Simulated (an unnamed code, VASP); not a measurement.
Ti: VASP beside the unnamed code

Contents of INCAR:

```
SYSTEM = Ti
ALGO = Fast ; EDIFF = 1E-6
ENCUT = 520 ; GGA = PS
ISIF = 2 ; ISMEAR = 0
LASPH = .True. ; LCHARG = .False.
LREAL = .False. ; LWAVE = .False.
NBANDS = 12 ; NELM = 80
PREC = Accurate ; SIGMA = 0.15
```

Contents of KPOINTS:

```
k-points
0
Gamma
  20 20 20
  0 0 0
```

Contents of POSCAR:

```
Ti
1.0
   -1.5917700000      1.5917700000      1.6410000000
    1.5917700000     -1.5917700000      1.6410000000
    1.5917700000      1.5917700000     -1.6410000000
Ti
1
Direct
    0.0000000000      0.0000000000      0.0000000000
```

Input for the unnamed code:

```yaml
crystal:
  lattice:
    - [-1.59177, 1.59177, 1.641]
    - [1.59177, -1.59177, 1.641]
    - [1.59177, 1.59177, -1.641]
  atoms:
    - { symbol: Ti, position: [0.0, 0.0, 0.0] }
basis:
  ecutwfc: 420
kpoints:
  mp_grid: { grid: [20, 20, 20] }
hamiltonian:
  xc: pbesol
scf:
  occupations: { method: gaussian, width: 0.15 }
output:
  forces: true
  stress: true
  eigenvalues: true
```

Change from the starting cell: strain -0.030 along x and y, +0.000 along z, atoms carried along.

Alike in both runs: task single point; functional PBEsol; k mesh 20 × 20 × 20; occupations gaussian, width 0.15 eV; no spin polarisation.

```csv
,VASP,unnamed code
version,VASP 6.6.1,unnamed code
potentials or method,"VASP PAW PBE potentials, release 64 (Ti_sv)","scalar-relativistic, plane waves, PAW"
plane-wave cutoff (eV),520,420
valence electrons in the cell,12,12
```

|  | VASP | unnamed code | unnamed code less VASP |
| --- | --- | --- | --- |
| gap on the k mesh at the Fermi level (eV) | none | none | - |
| pressure (GPa) | -0.9 | -0.5 | +0.31 |
| traceless stress, the component that is largest in VASP (GPa) | 0.39 | 0.39 | +0.002 |

VASP's potentials were made for PBE, not for PBEsol. A gap of «none» marks a metal or a gap that the smearing closes.

Run times:

|  | VASP | unnamed code |
| --- | --- | --- |
| wall time | not given | 2 s |
| run on | 1 core | 1 thread |
| processor | Intel Xeon 6975P-C (Granite Rapids) | AMD EPYC 9R45 (Zen 5) |
| launch command | `mpirun -np 1 vasp_std > vasp.out` | `dft run input.yaml --threads 1 --pin off --max-ram 2560MiB --backend cpu --events-out ev --progress --plain --runs-dir out` |

Each run was timed once on a shared host, so it is rough. A run may also have computed things that aren't shown. The unnamed code was a development build.
